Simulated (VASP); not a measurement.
Se, 2 atoms in the cell. The structure is cubic, space group Fd-3m (No. 227). Conventional cell: a = 6.354 Å, b = 6.354 Å, c = 6.354 Å, α = 90.00°, β = 90.00°, γ = 90.00°. Within 3.6 Å of Se (site symmetry -43m) lie 4 Se at 2.75 Å. This isn't the form of Se at room conditions, which is trigonal, of chains.

| Item | Value |
| --- | --- |
| Program | VASP 6.6.1 |
| Task | single point |
| Functional | r2SCAN |
| Potentials or basis | VASP PAW PBE potentials, release 64 (Se) |
| Cutoff | 520 eV |
| k mesh | 9 × 9 × 9 |
| Occupations | fermi-dirac, width 0.1 eV |
| Spin | no spin polarisation |
| Dipole correction | no |
| Further INCAR settings | ALGO = Normal; EDIFF = 1e-06; NBANDS = 13 |

Potentials or basis: VASP PAW PBE potentials, release 64 (Se).

Command:

```console
$ cat potpaw_PBE.64/Se/POTCAR > POTCAR
$ cp INCAR.step1 INCAR
$ mpirun -np 1 vasp_std > vasp.out
$ cp INCAR.step2 INCAR
$ mpirun -np 1 vasp_std > vasp.out
```

Hardware: 1 thread of Intel Xeon 8481C, with other jobs on the host.

Question: Estimate the wall time of this run.

Answer: Run time: 95 s on 1 thread of Intel Xeon 8481C (shared host), peak memory 0.22 GiB. Counts: k points 35.
